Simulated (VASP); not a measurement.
Wanted: the native input for a VASP 6.6.1 run.

* Task: single point
* Functional: PBE
* Potentials or basis: VASP PAW PBE potentials, release 64 (Pb_d, Nb_sv)
* Cutoff: 400 eV
* k mesh: 10 × 10 × 10
* Occupations: fermi-dirac, width 0.0115 eV
* Spin: no spin polarisation
* Dipole correction: no
* k mesh for the DOS: 15 × 15 × 15
* Occupations for the DOS: tetrahedron
* Further INCAR settings: ALGO = Normal; EDIFF = 1e-06; NBANDS = 20

The system is NbPb.

```
CELL_PARAMETERS angstrom
0.00000 2.99700 2.99700
2.99700 0.00000 2.99700
2.99700 2.99700 0.00000
ATOMIC_POSITIONS crystal
Pb 0.50000 0.50000 0.50000
Nb 0.00000 0.00000 0.00000
```

These files were run (other wordings do the same):

POSCAR

```
NbPb
1.0
    0.0000000000      2.9969970000      2.9969970000
    2.9969970000      0.0000000000      2.9969970000
    2.9969970000      2.9969970000      0.0000000000
Pb Nb
1 1
Direct
    0.5000000000      0.5000000000      0.5000000000
    0.0000000000      0.0000000000      0.0000000000
```

INCAR.step1

```
PREC = Accurate
ENCUT = 400
EDIFF = 1E-6
ISMEAR = -1
SIGMA = 0.0115
LREAL = F
LASPH = T
NELM = 120
ALGO = Normal
ISIF = 2
LWAVE = F
LCHARG = T
LMAXMIX = 4
GGA = PE
NBANDS = 20
GGA_COMPAT = F
NEDOS = 2001
LORBIT = 11
```

KPOINTS.step1

```
Automatic mesh
0
Gamma
  10 10 10
```

INCAR.step2

```
PREC = Accurate
ENCUT = 400
EDIFF = 1E-6
ISMEAR = -5
SIGMA = 0.0115
LREAL = F
LASPH = T
NELM = 120
ALGO = Normal
ISIF = 2
LWAVE = F
LCHARG = F
LMAXMIX = 4
GGA = PE
LORBIT = 11
NBANDS = 20
NEDOS = 1001
ICHARG = 11
GGA_COMPAT = F
```

KPOINTS.step2

```
Automatic mesh
0
Gamma
  15 15 15
```

Potentials or basis: VASP PAW PBE potentials, release 64 (Pb_d, Nb_sv).

Command:

```bash
$ cat potpaw_PBE.64/Pb_d/POTCAR potpaw_PBE.64/Nb_sv/POTCAR > POTCAR
$ cp INCAR.step1 INCAR
$ cp KPOINTS.step1 KPOINTS
$ mpirun -np 1 vasp_std > vasp.out
$ cp INCAR.step2 INCAR
$ cp KPOINTS.step2 KPOINTS
$ mpirun -np 1 vasp_std > vasp.out
```

Results of the run:

```
Valence electrons inside the program's atomic spheres : Pb 12.15; Nb 10.51
```

It took 94 s on 1 thread of Intel Xeon 8481C, on a shared host, peak memory 0.21 GiB.
